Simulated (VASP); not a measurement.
A run of VASP 6.6.1 is set up as follows.

File INCAR:

```
SYSTEM = BaZrO3
PREC = Accurate ; ENCUT = 600
EDIFF = 1E-6 ; ISMEAR = 0
SIGMA = 0.02 ; LREAL = .False.
LASPH = .True. ; NELM = 120
ALGO = Normal ; ISIF = 2
LWAVE = .False. ; LCHARG = .True.
GGA = PE ; LELF = .True.
LVHAR = .True. ; NBANDS = 28
GGA_COMPAT = .False.
```

File KPOINTS:

```
regular mesh
0
Gamma
  6 6 6
  0 0 0
```

Contents of POSCAR:

```
BaZrO3
1.0
    4.2066186427      0.0000000000      0.0000000000
    0.0000000000      4.2066186427      0.0000000000
    0.0000000000      0.0000000000      4.2386697160
Ba O Zr
1 3 1
Direct
    0.0000000000      0.0000000000      0.0000000000
    0.5000000000      0.5000000000      0.0000000000
    0.0000000000      0.5000000000      0.5000000000
    0.5000000000      0.0000000000      0.5000000000
    0.5000000000      0.5000000000      0.5000000000
```

Potentials or basis: VASP PAW PBE potentials, release 64 (Ba_sv, O, Zr_sv).

Command:

```sh
$ cat potpaw_PBE.64/Ba_sv/POTCAR potpaw_PBE.64/O/POTCAR potpaw_PBE.64/Zr_sv/POTCAR > POTCAR
$ mpirun -np 1 vasp_std > vasp.out
```

Problem. Estimate the pressure.

Solution. 1.9 GPa.

Problem. What does it give for the band gap on the k mesh?

Solution. 3.13 eV (least direct gap 3.38 eV).

Stress tensor (GPa, compression positive):
```
2.46 0.00 0.00
0.00 2.46 0.00
0.00 0.00 0.79
```

Caveat: spin-orbit coupling is left out, which moves the levels of the heavy elements. A k mesh can miss the band edges.

Time and hardware: the PBE single point behind this (5 atoms in its input) took 2.5 min on one MPI rank of Intel Xeon 8481C. The host was shared, so the time is rough.
